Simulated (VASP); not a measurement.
# BaZrO3 (Pm-3m) in VASP: single point with LDA

Aim: the single point of BaZrO3 with LDA.

Program: VASP 6.6.1. These are calculated values, not measurements. Logs are shortened: lines on timing, memory, paths and dates and some standing lists are left out, and cuts for length are marked.

### 1 The cell of the first run

It takes space group Pm-3m (No. 221, cubic). The conventional cell has a = 4.111 Å, b = 4.111 Å, c = 4.111 Å, α = 90.00°, β = 90.00°, γ = 90.00°. Ba (site symmetry m-3m) has 12 O at 2.91 Å and 8 Zr at 3.56 Å within 3.8 Å. Within 2.7 Å of Zr (site symmetry m-3m) lie 6 O at 2.06 Å. O (site symmetry 4/mmm) has 2 Zr at 2.06 Å within 2.7 Å.

### 2 Single point, LDA

The input, INCAR:

```
SYSTEM = BaZrO3
  PREC = Accurate
  ENCUT = 1340
  EDIFF = 1E-6
  ISMEAR = 0
  SIGMA = 0.01
  LREAL = .False.
  LASPH = .True.
  NELM = 120
  ALGO = Normal
  ISIF = 2
  LWAVE = .False.
  LCHARG = .True.
  GGA = CA
  LELF = .True.
  LVHAR = .True.
  NBANDS = 28
  GGA_COMPAT = .False.
```

The input, KPOINTS:

```
Automatic mesh
0
Gamma
  4 4 4
  0 0 0
```

The input, POSCAR:

```
BaZrO3
1.0
    4.1106422440      0.0000000000      0.0000000000
    0.0000000000      4.1106422440      0.0000000000
    0.0000000000      0.0000000000      4.1106422440
Ba Zr O
1 1 3
Direct
    0.0000000000      0.0000000000      0.0000000000
    0.5000000000      0.5000000000      0.5000000000
    0.0000000000      0.5000000000      0.5000000000
    0.5000000000      0.0000000000      0.5000000000
    0.5000000000      0.5000000000      0.0000000000
```

Potentials or basis: VASP PAW LDA potentials, release 64 (Ba_sv, Zr_sv, O_h).

On the command line:

```bash
cat potpaw_LDA.64/Ba_sv/POTCAR potpaw_LDA.64/Zr_sv/POTCAR potpaw_LDA.64/O_h/POTCAR > POTCAR
mpirun -np 1 vasp_std > vasp.out
```

OUTCAR:

```text
SYSTEM = BaZrO3
   PREC = Accurate
   ENCUT = 1340
   EDIFF = 1E-6
   ISMEAR = 0
   LREAL = .False.
   LASPH = .True.
   NELM = 120
   ISIF = 2
   GGA = CA

 ion  position               nearest neighbor table
   1  0.000  0.000  0.000-   3 2.91   4 2.91   5 2.91   3 2.91   4 2.91   3 2.91   5 2.91   3 2.91
                             4 2.91   5 2.91   4 2.91   5 2.91   2 3.56   2 3.56   2 3.56   2 3.56
   2  0.500  0.500  0.500-   3 2.06   4 2.06   5 2.06   5 2.06   4 2.06   3 2.06   1 3.56   1 3.56
                             1 3.56   1 3.56   1 3.56   1 3.56   1 3.56   1 3.56
   3  0.000  0.500  0.500-   2 2.06   2 2.06   1 2.91   1 2.91   1 2.91   1 2.91
   4  0.500  0.000  0.500-   2 2.06   2 2.06   1 2.91   1 2.91   1 2.91   1 2.91
   5  0.500  0.500  0.000-   2 2.06   2 2.06   1 2.91   1 2.91   1 2.91   1 2.91

  LATTYP: Found a simple cubic cell.
 ALAT       =     4.1106422440

  Lattice vectors:

 A1 = (   4.1106422440,   0.0000000000,   0.0000000000)
 A2 = (   0.0000000000,   4.1106422440,   0.0000000000)
 A3 = (   0.0000000000,   0.0000000000,   4.1106422440)

Analysis of symmetry for initial positions (statically):
=====================================================================
 Subroutine PRICEL returns:
 Original cell was already a primitive cell.

 Routine SETGRP: Setting up the symmetry group for a
 simple cubic supercell.

 Subroutine GETGRP returns: Found 48 space group operations
 (whereof 48 operations were pure point group operations)
 out of a pool of 48 trial point group operations.

The static configuration has the point symmetry O_h .

Analysis of symmetry for dynamics (positions and initial velocities):
=====================================================================
 Subroutine PRICEL returns:
 Original cell was already a primitive cell.

 Routine SETGRP: Setting up the symmetry group for a
 simple cubic supercell.

 Subroutine GETGRP returns: Found 48 space group operations
 (whereof 48 operations were pure point group operations)
 out of a pool of 48 trial point group operations.

The dynamic configuration has the point symmetry O_h .

 Subroutine INISYM returns: Found 48 space group operations
 (whereof 48 operations are pure point group operations),
 and found     1 'primitive' translations

----------------------------------------------------------------------------------------

                                     Primitive cell

  volume of cell :      69.4591
[... 81 lines left out ...]
   LREAL  =      F    real-space projection
   EDIFFG = 0.1E-04   stopping-criterion for IOM
   NSW    =      0    number of steps for IOM
   IBRION =     -1    ionic relax: 0-MD 1-quasi-New 2-CG
   NFREE  =      0    steps in history (QN), initial steepest desc. (CG)
   ISIF   =      2    stress and relaxation
   ISYM   =      2    0-nonsym 1-usesym 2-fastsym
   POTIM  = 0.5000    time-step for ionic-motion
   TEBEG  =    0.0;   TEEND  =   0.0 temperature during run
   PSTRESS=    0.0 pullay stress
   NELECT =      40.0000    total number of electrons
   NUPDOWN=      -1.0000    fix difference up-down
   EMIN   =  10.00;   EMAX   =-10.00  energy-range for DOS
   EFERMI =   0.00;   METHOD = LEGACY
   ISMEAR =     0;   SIGMA  =   0.01  broadening in eV -4-tet -1-fermi 0-gaus
   EFERMI_NEDOS =   21; number of points for ismear=-14 and -15
   IALGO  =     38    algorithm
   IMIX   =      4    mixing-type and parameters
     AMIX     =   0.40;   BMIX     =  1.00
     AMIX_MAG =   1.60;   BMIX_MAG =  1.00
  volume/ion in A,a.u.               =      13.89        93.75
  Fermi-wavevector in a.u.,A,eV,Ry     =   1.362025  2.573854 25.240340  1.855113
  Thomas-Fermi vector in A             =   2.488551
   LORBIT       =      0    0 simple, 1 ext, 2 COOP (PROOUT), +10 PAW based schemes
   GGA     = CA    functional components
   LHFCALC =     F    Hartree Fock is set to
   AEXX    =    0.0000 exact exchange contribution
   IVDW    =     0    specifies the selected vdW correction
   LEPSILON=     F    determine dielectric tensor
   LRPA    =     F    only Hartree local field effects (RPA)
 non-spin polarized calculation
 Gauss-broadening in eV      SIGMA  =   0.01
  energy-cutoff  :     1340.00
  volume of cell :       69.46
 maximum number of plane-waves:      7809
 NGX is ok and might be reduce to    50
   NGX = 25   NGY = 25   NGZ = 25

 number of electron      39.9999998 magnetization

 Free energy of the ion-electron system (eV)
  ---------------------------------------------------
  ext. energy  EPLUGINS =         0.00000000
  ---------------------------------------------------
  free energy    TOTEN  =       -45.70556352 eV

  energy without entropy =      -45.70556352  energy(sigma->0) =      -45.70556352

 E-fermi :   4.3896     XC(G=0): -11.5315

 val. band max:        4.2405270928   @ k =   0.5000   0.5000   0.5000
 cond. band min:       7.4232643355   @ k =   0.0000   0.0000   0.0000
 fundamental gap:      3.1827372427
 Fermi energy:         4.3896311428

 k-point     1 :       0.0000    0.0000    0.0000
  band No.  band energies     occupation
      1     -42.0711      2.00000
      2     -20.7289      2.00000
      3     -20.4971      2.00000
      4     -20.4971      2.00000
      5     -20.4971      2.00000
      6     -11.9054      2.00000
[... 299 lines left out ...]
     27      13.8073      0.00000
     28      13.8073      0.00000

------------------------ aborting loop because EDIFF is reached ----------------------------------------

  FORCE on cell =-STRESS in cart. coord.  units (eV):
  Direction    XX          YY          ZZ          XY          YZ          ZX
  --------------------------------------------------------------------------------------
  -------------------------------------------------------------------------------------
  Total        2.8197432      2.8197432      2.8197432      0.0000000      0.0000000     -0.0000000
  in kB       65.0415827     65.0415827     65.0415827      0.0000000      0.0000000     -0.0000000
  external PRESSURE =      65.0415827 kB  Pullay stress =       0.0000000 kB

 VOLUME and BASIS-vectors are now :
 -----------------------------------------------------------------------------
  energy-cutoff  :     1340.00
  volume of cell :       69.46
      direct lattice vectors                 reciprocal lattice vectors
     4.110642244  0.000000000  0.000000000     0.243270988  0.000000000  0.000000000
     0.000000000  4.110642244  0.000000000     0.000000000  0.243270988  0.000000000
     0.000000000  0.000000000  4.110642244     0.000000000  0.000000000  0.243270988

 POSITION                                       TOTAL-FORCE (eV/Angst)
 -----------------------------------------------------------------------------------
      0.00000      0.00000      0.00000         0.000000      0.000000      0.000000
      2.05532      2.05532      2.05532         0.000000      0.000000      0.000000
      0.00000      2.05532      2.05532         0.000000      0.000000      0.000000
      2.05532      0.00000      2.05532         0.000000      0.000000      0.000000
      2.05532      2.05532      0.00000         0.000000      0.000000      0.000000
 -----------------------------------------------------------------------------------
    total drift:                                0.000000     -0.000000      0.000000

  FREE ENERGIE OF THE ION-ELECTRON SYSTEM (eV)
  ---------------------------------------------------
  free  energy   TOTEN  =       -45.7055635159 eV

  energy  without entropy=      -45.7055635159  energy(sigma->0) =      -45.70556352
```

It took 82 s on 1 thread of Intel Xeon Platinum 8259CL at 2.50GHz (Skylake/Cascade Lake), shared host; peak memory 0.33 GiB.

What came out:

- Free energy: -45.7056 eV
- Pressure: 6.5 GPa
- Band gap on the k mesh: 3.18 eV (least direct gap 3.32 eV)

Caveat: the cell stands under pressure; spin-orbit coupling is left out, which moves the levels of the heavy elements.
